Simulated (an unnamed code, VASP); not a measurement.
## One calculation of PbS, two programs

INCAR

```
ALGO     = Normal         # electronic algorithm
EDIFF    = 1E-6           # SCF threshold, eV
EDIFFG   = -0.04          # ionic threshold
ENCUT    = 600            # plane-wave cutoff, eV
GGA      = PE             # functional
IBRION   = 2              # ionic algorithm
ISIF     = 3              # what is computed and relaxed
ISMEAR   = 0              # smearing method
LASPH    = True           # aspherical terms in the spheres
LCHARG   = False          # write CHGCAR
LREAL    = False          # projectors in reciprocal space
LWAVE    = False          # write WAVECAR
NELM     = 100            # most SCF steps
NSW      = 90             # ionic steps
PREC     = Accurate       # precision mode
SIGMA    = 0.1            # smearing width, eV
```

KPOINTS

```
k-points
0
Gamma
  6 6 4
```

File POSCAR:

```
PbS
1.0
    4.3391401000      0.0000000000      0.0000000000
   -2.1695700500      3.7578055600      0.0000000000
    0.0000000000      0.0000000000      7.0929922900
Pb S
3 3
Direct
    0.1620798500      0.8379201500      0.6666666700
    0.1620798500      0.3241597000      0.3333333300
    0.6758403000      0.8379201500      0.0000000000
    0.8379201500      0.1620798500      0.6666666700
    0.8379201500      0.6758403000      0.3333333300
    0.3241597000      0.1620798500      0.0000000000
```

Input for the unnamed code:

```yaml
crystal:
  lattice:
    - [4.3391401, 0.0, 0.0]
    - [-2.16957005, 3.75780556, 0.0]
    - [0.0, 0.0, 7.09299229]
  atoms:
    - { symbol: Pb, position: [0.16207985, 0.83792015, 0.66666667] }
    - { symbol: Pb, position: [0.16207985, 0.3241597, 0.33333333] }
    - { symbol: Pb, position: [0.6758403, 0.83792015, 0.0] }
    - { symbol: S, position: [0.83792015, 0.16207985, 0.66666667] }
    - { symbol: S, position: [0.83792015, 0.6758403, 0.33333333] }
    - { symbol: S, position: [0.3241597, 0.16207985, 0.0] }
basis:
  ecutwfc: 420
kpoints:
  mp_grid: { grid: [6, 6, 4] }
hamiltonian:
  xc: pbe
scf:
  occupations: { method: gaussian, width: 0.1 }
  lower_state_search: "off"
output:
  forces: true
  stress: true
  eigenvalues: true
relax:
  adjacent_minimum: "off"
  f_tol: 0.04
  max_steps: 70
  cell: { stress_tol: 0.4 }
```

Alike in both runs: task relaxation of cell and atoms; functional PBE; k mesh 6 × 6 × 4; occupations gaussian, width 0.1 eV; no spin polarisation.

|  | VASP | unnamed code |
| --- | --- | --- |
| version | VASP 6.6.1 | unnamed code |
| potentials or method | VASP PAW PBE potentials, release 64 (Pb_d, S), cutoff 600 eV | scalar-relativistic, plane waves, PAW |
| valence electrons in the cell | 60 | 60 |

```tsv
	VASP	unnamed code	unnamed code less VASP
gap on the k mesh at the Fermi level, each at its own relaxed structure (eV)	0.17	0.24	+0.072
relaxed volume (Å³/atom)	30.39	30.35	-0.036
relaxed length of the cell vector where the two differ most in proportion (Å)	8.517	8.471	-0.0454
```

Neither program's run includes spin-orbit coupling. Noted on VASP's run: the volume moved by over 15 %.

Time and hardware:

|  | unnamed code | VASP |
| --- | --- | --- |
| wall time | 141 s | not given |
| run on | 1 thread | 1 core |
| processor | Arm Neoverse V1 | Intel Xeon 8259CL |
| launch command | `dft run input.yaml --threads 1 --pin off --max-ram 2560MiB --backend cpu --events-out ev --progress --plain --runs-dir out` | `mpirun -np 1 vasp_std > vasp.out` |

Each time is that of a single run on a shared host, so it is rough. The unnamed code's time covers its whole relaxation, of 11 steps. The unnamed code was a development build. These times show the scale of the cost.
